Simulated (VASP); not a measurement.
**Al7FeO12: single point with PBEsol+U**

Crystal: Al7FeO12.

```xyz
20
Lattice="4.7540 2.7447 8.6600 -2.3770 1.3724 4.3300 0.0000 -2.7447 4.3300" Properties=species:S:1:pos:R:3 pbc="T T T"
Fe   -0.0010   -0.0046   11.1585
Al    2.3765    1.3779   15.4044
Al   -0.0238   -0.0045    8.4598
Al    2.4022    1.3761   12.7605
Al   -0.0179   -0.0048    1.9255
Al    2.3940    1.3763    6.2375
Al   -0.0221   -0.0032    4.5666
Al    2.4006    1.3755    8.9030
O    -0.9258   -1.3716    5.4135
O     1.4948   -0.0247    9.6955
O     1.6491   -0.0672    5.3532
O     4.0306    1.2588    9.7533
O    -0.7760    1.4651    5.3830
O     1.6576    2.8578    9.7255
O     0.9792    1.2851    7.5867
O     3.2826    2.7383   11.8986
O    -1.6587    0.1213    7.5788
O     0.7977    1.5572   11.9088
O     0.6266   -1.4870    7.5858
O     3.1040   -0.0982   11.9015
```

```json
{
  "Program": "VASP 6.6.1",
  "Task": "single point",
  "Functional": "PBEsol",
  "Potentials or basis": "VASP PAW PBE potentials, release 64 (Fe, Al, O)",
  "Cutoff": "520 eV",
  "k mesh": "2 × 4 × 4",
  "Occupations": "gaussian, width 0.05 eV",
  "Spin": "collinear spin, ferromagnetic start",
  "Starting moments": "[2.6, 0.0, 0.0, 0.0, 0.0, 0.0, 0.0, 0.0, 0.0, -0.03, 0.07, 0.0, -0.03, 0.0, 0.1, -0.01, 0.0, -0.03, -0.02, 0.0] μB",
  "Hubbard terms": "Fe d U = 4.0 eV"
}
```

- Pressure: 8.0 GPa
- Largest force: 0.233 eV/Å
- Band gap on the k mesh: 2.50 eV (least direct gap 2.55 eV)
- Net moment: 5.00 μB per cell
- Site moments: Fe +4.27; Al -0.00, +0.00, +0.01 (each value once); O +0.00, +0.08, +0.07, +0.01, +0.11 (each value once) μB
- Valence electrons inside the program's atomic spheres: Fe 6.95; Al 0.72, 0.73, 0.74 (each value once); O 5.18, 5.15, 5.16, 5.17 (each value once)

Forces in eV/Å, atoms in the order of the input:
```
Fe   0.008 -0.004 -0.233
Al   0.001 -0.001  0.000
Al  -0.006  0.011  0.020
Al   0.006 -0.008  0.006
Al   0.017  0.012  0.001
Al  -0.021 -0.013  0.008
Al   0.003 -0.015  0.006
Al  -0.004  0.013  0.004
O   -0.008 -0.003  0.002
O   -0.106  0.008  0.120
O    0.049 -0.087  0.126
O    0.000 -0.009 -0.008
O    0.057  0.094  0.123
O    0.007  0.006  0.006
O   -0.118  0.174 -0.059
O    0.008  0.006 -0.002
O   -0.002  0.002  0.003
O   -0.106 -0.189 -0.063
O    0.210  0.015 -0.059
O    0.002 -0.013 -0.001
```

Stress tensor (GPa, compression positive):
```
 8.93  0.11  0.08
 0.11  8.72 -0.02
 0.08 -0.02  6.43
```

Levels at points of the mesh, in eV from the valence-band top:
Spin up:
```csv
k point,band 49,band 50,band 51,band 52,band 53,band 54,band 55,band 56,band 57,band 58
"(0.00, 0.00, 0.00)",-0.64,-0.62,-0.54,-0.12,0.00,5.74,8.58,8.88,9.01,9.24
"(0.50, 0.00, 0.00)",-0.76,-0.71,-0.66,-0.08,-0.01,6.94,7.03,9.48,9.59,9.68
"(0.00, 0.50, 0.00)",-1.08,-0.89,-0.77,-0.29,-0.11,8.83,8.99,9.18,9.24,9.28
"(0.00, 0.00, 0.50)",-1.07,-0.92,-0.84,-0.22,-0.15,8.82,8.96,9.18,9.23,9.31
"(0.50, 0.50, 0.00)",-1.00,-0.93,-0.84,-0.25,-0.08,8.53,8.64,9.24,9.39,9.43
"(0.50, 0.00, 0.50)",-1.01,-0.92,-0.85,-0.33,-0.13,8.42,8.69,9.36,9.40,9.43
"(0.00, 0.50, 0.50)",-0.94,-0.93,-0.82,-0.16,-0.06,8.10,8.21,9.27,9.29,9.46
"(0.50, 0.50, 0.50)",-1.13,-1.05,-0.99,-0.38,-0.22,8.49,8.58,9.26,9.32,10.09
```
Spin down:
| k point | band 45 | band 46 | band 47 | band 48 | band 49 | band 50 | band 51 | band 52 |
| --- | --- | --- | --- | --- | --- | --- | --- | --- |
| (0.00, 0.00, 0.00) | -0.81 | -0.55 | -0.54 | -0.51 | 2.55 | 2.64 | 2.71 | 3.43 |
| (0.50, 0.00, 0.00) | -0.77 | -0.67 | -0.67 | -0.65 | 2.56 | 2.66 | 2.71 | 3.44 |
| (0.00, 0.50, 0.00) | -1.32 | -0.90 | -0.79 | -0.71 | 2.53 | 2.57 | 2.66 | 3.38 |
| (0.00, 0.00, 0.50) | -1.32 | -0.84 | -0.82 | -0.76 | 2.50 | 2.61 | 2.65 | 3.38 |
| (0.50, 0.50, 0.00) | -1.09 | -0.99 | -0.86 | -0.75 | 2.53 | 2.58 | 2.62 | 3.45 |
| (0.50, 0.00, 0.50) | -0.99 | -0.95 | -0.85 | -0.76 | 2.51 | 2.62 | 2.63 | 3.36 |
| (0.00, 0.50, 0.50) | -1.04 | -0.86 | -0.84 | -0.79 | 2.58 | 2.67 | 2.74 | 3.39 |
| (0.50, 0.50, 0.50) | -1.15 | -1.05 | -1.00 | -0.93 | 2.63 | 2.68 | 2.75 | 3.35 |

Eigenvalues of the final occupation matrices:
| site | spin | trace | eigenvalues |
| --- | --- | --- | --- |
| site 1 d | 1 | 5.08 | 0.98 0.98 0.99 1.06 1.06 |
| site 1 d | 2 | 0.85 | 0.08 0.08 0.09 0.30 0.30 |

It took 59 min on 1 thread of Intel Xeon 8259CL (shared host), peak memory 0.62 GiB.

Caveat: the cell stands under pressure; the PAW data sets were made with another functional, which shifts forces and pressure a little; a cell with one magnetic atom can't hold antiferromagnetic order, which such compounds often take. A k mesh can miss the band edges.
